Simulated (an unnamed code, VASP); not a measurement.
Ag in VASP and in the unnamed code

INCAR

```
PREC = Accurate ; ENCUT = 520
EDIFF = 1E-6 ; ISMEAR = -1
SIGMA = 0.1 ; LREAL = False
LASPH = True ; NELM = 80
ALGO = Normal ; ISIF = 2
LWAVE = False ; LCHARG = False
LDIPOL = True ; IDIPOL = 3
DIPOL = 0.5 0.5 0.500 ; NBANDS = 30
```

Contents of KPOINTS:

```
Automatic mesh
0
Gamma
  12 8 1
```

File POSCAR:

```
Ag
1.0
    2.8289222034      0.0000000000      0.0000000000
    0.0000000000      4.0007001470      0.0000000000
    0.0000000000      0.0000000000     20.2434000000
Ag
4
Direct
    0.2500000000      0.2500000000      0.3951909436
    0.7500000000      0.7500000000      0.4650636476
    0.2500000000      0.2500000000      0.5349363520
    0.7500000000      0.7500000000      0.6048090564
```

Input for the unnamed code:

```yaml
crystal:
  lattice:
    - [2.8289222034, 0.0, 0.0]
    - [0.0, 4.000700147, 0.0]
    - [0.0, 0.0, 20.2434]
  atoms:
    - { symbol: Ag, position: [0.25, 0.25, 0.3951909436] }
    - { symbol: Ag, position: [0.75, 0.75, 0.4650636476] }
    - { symbol: Ag, position: [0.25, 0.25, 0.534936352] }
    - { symbol: Ag, position: [0.75, 0.75, 0.6048090564] }
kpoints:
  mp_grid: { grid: [12, 8, 1] }
scf:
  occupations: { method: fermi_dirac, width: 0.1 }
hamiltonian:
  xc: lda
  pseudopotentials: { kind: all_electron, lapw: { basis_error: 0.001 } }
output:
  forces: true
  stress: true
  eigenvalues: true
  populations: true
  dos: { projected: true, de: 0.2, e_range: [-14, 8] }
efield:
  axis: 3
  amplitude: 0
  dipole_correction: true
```

Alike in both runs: task single point; functional LDA; k mesh 12 × 8 × 1; occupations fermi-dirac, width 0.1 eV; no spin polarisation.

|  | VASP | unnamed code |
| --- | --- | --- |
| version | VASP 6.6.1 | unnamed code |
| potentials or method | VASP PAW LDA potentials, release 64 (Ag), cutoff 520 eV | all-electron LAPW, scalar-relativistic |

The unnamed code gave:

- rms of the force components (eV/Å): 0.229

**Question.** Estimate VASP's values.

**Answer.** rms of the force components (eV/Å): 0.225.

LDA's correlation is that of Perdew and Zunger in VASP and of Perdew and Wang (1992) in the unnamed code. Atom by atom the forces differ by 0.005 eV/Å (rms over components). The unnamed code ran all-electron here, and VASP with PAW potentials.

Time and hardware:

|  | VASP | unnamed code |
| --- | --- | --- |
| wall time | not given | 90 s |
| run on | 1 core | 1 thread |
| processor | AMD EPYC 9R45 (Zen 5) | Intel Xeon 6975P-C (Granite Rapids) |
| launch command | `mpirun -np 1 vasp_std > vasp.out` | `dft run input.yaml --threads 1 --pin off --max-ram 3584MiB --backend cpu --events-out ev --progress --plain --runs-dir out` |

Each time is that of a single run on a shared host, so it is rough. A run may also have computed things that aren't shown. The unnamed code was a development build.
